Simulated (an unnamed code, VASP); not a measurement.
**Two plane-wave programs on Mg**

```xyz
1
Lattice="-1.8360 1.8360 1.6794 1.8360 -1.8360 1.6794 1.8360 1.8360 -1.6794" Properties=species:S:1:pos:R:3 pbc="T T T"
Mg    0.0000    0.0000    0.0000
```

Alike in both runs: task single point; functional revPBE; k mesh 2 × 2 × 2; occupations tetrahedron; no spin polarisation.

|  | VASP | unnamed code |
| --- | --- | --- |
| version | VASP 6.6.1 | unnamed code |
| potentials or method | VASP PAW PBE potentials, release 64 (Mg_sv) | scalar-relativistic, plane waves, PAW |
| plane-wave cutoff (eV) | 840 | 640 |
| valence electrons in the cell | 10 | 10 |

```tsv
	VASP	unnamed code	unnamed code less VASP
gap on the k mesh at the Fermi level (eV)	none	none	-
pressure (GPa)	-1.2	1.8	+3.07
traceless stress, the component that is largest in VASP (GPa)	9.05	11.54	+2.492
```

VASP's potentials were made for PBE, not for revPBE. A gap of «none» marks a metal or a gap that the smearing closes. The unnamed code's warnings: band table not solved further, tetrahedron derivatives may miss energy slope.

The k mesh is coarse, so the values compare programs but aren't converged.

Run times:

|  | VASP | unnamed code |
| --- | --- | --- |
| wall time | not given | 2.3 s |
| run on | 1 core | 1 thread |
| processor | AMD EPYC 7R43 (Zen 3) | not recorded |
| launch command | `mpirun -np 1 vasp_std > vasp.out` | `dft run input.yaml --threads 1 --pin off --max-ram 1331MiB --backend cpu --events-out ev --progress --plain --runs-dir out` |

Each time is that of a single run on a host shared with other jobs, which can slow it. A run may also have computed things that aren't shown. The unnamed code was a development build. These times show the scale of the cost.
